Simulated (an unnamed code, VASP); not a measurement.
## Two plane-wave programs on MgBe2Te2O

```
Mg Be Te O
1.0
     4.18221    0.00000    0.00000
    -2.09111    3.62190    0.00000
     0.00000    0.00000    9.61928
Mg Be Te O
1 2 2 1
Direct
  0.00000 0.00000 0.00000
  0.33333 0.66667 0.00000
  0.66667 0.33333 0.00000
  0.00000 0.00000 0.70984
  0.00000 0.00000 0.29016
  0.00000 0.00000 0.50000
```

Alike in both runs: functional PBE; k mesh 6 × 6 × 2; occupations gaussian, width 0.1 eV; no spin polarisation.

The unnamed code relaxed the structure, and its values are those at the end. VASP's run is a single point on that final structure, the one shown.

|  | VASP | unnamed code |
| --- | --- | --- |
| version | VASP 6.6.1 | unnamed code |
| potentials or method | VASP PAW PBE potentials, release 64 (Mg, Be, Te, O) | scalar-relativistic, plane waves, PAW |
| plane-wave cutoff (eV) | 520 | 420 |
| valence electrons in the cell | 24 | 52 |

```csv
,VASP,unnamed code,unnamed code less VASP
gap on the k mesh at the Fermi level (eV),none,none,-
pressure (GPa),0.0,0.1,+0.05
rms of the force components (eV/Å),0.015,0.004,-0.0115
```

A gap of «none» marks a metal or a gap that the smearing closes. VASP's potentials hold 24 valence electrons a cell and the unnamed code's 52, so a difference there can come from the potentials and not from the codes.

Neither program's run includes spin-orbit coupling.

Run times:

- unnamed code: 45 s of wall time on 1 thread of an Intel Xeon at 2.7 GHz, started by `dft run input.yaml --threads 1 --pin off --max-ram 2560MiB --backend cpu --events-out ev --progress --plain --runs-dir out`.

Each time is that of a single run on a host shared with other jobs, which can slow it. The unnamed code's time covers its whole relaxation, of 10 steps. The unnamed code was a development build.
